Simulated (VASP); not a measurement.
A run of VASP 6.6.1 is set up as follows.

The input INCAR:

```
SYSTEM = Ti2SnTe3
PREC = Accurate
ENCUT = 520
EDIFF = 1E-6
ISMEAR = 0
SIGMA = 0.1
LREAL = .FALSE.
LASPH = .TRUE.
NELM = 60
ALGO = Normal
ISIF = 2
LWAVE = .FALSE.
LCHARG = .TRUE.
GGA = PE
LELF = .TRUE.
LVHAR = .TRUE.
NBANDS = 37
```

Contents of KPOINTS:

```
Automatic mesh
0
G
  12 12 12
  0 0 0
```

File POSCAR:

```
Ti2SnTe3
1.0
   -2.1399323596      2.1399323596      9.9793031312
    2.1399323596     -2.1399323596      9.9793031312
    2.1399323596      2.1399323596     -9.9793031312
Ti Sn Te
2 1 3
Direct
    0.7500000000      0.2500000000      0.5000000000
    0.2500000000      0.7500000000      0.5000000000
    0.5000000000      0.5000000000      0.0000000000
    0.6633029004      0.6633029004      0.0000000000
    0.3366970996      0.3366970996      0.0000000000
    0.0000000000      0.0000000000      0.0000000000
```

Potentials or basis: VASP PAW PBE potentials, release 64 (Ti_sv, Sn_d, Te).

Command:

```bash
$ cat potpaw_PBE.64/Ti_sv/POTCAR potpaw_PBE.64/Sn_d/POTCAR potpaw_PBE.64/Te/POTCAR > POTCAR
$ mpirun -np 1 vasp_std > vasp.out
```

Task: What does it give for the largest force?

Result: 0.010 eV/Å.

Task: Estimate the pressure.

Result: 0.0 GPa.

Forces on the atoms (eV/Å):
```
Ti   0.000  0.000  0.000
Ti   0.000  0.000  0.000
Sn   0.000  0.000  0.000
Te   0.000  0.000 -0.010
Te   0.000  0.000  0.010
Te   0.000  0.000  0.000
```

Timing: the PBE single point behind this (6 atoms in its input) needed 68 min (wall time) on one MPI rank of AMD EPYC 9R45 (Zen 5). The host was shared with other jobs.
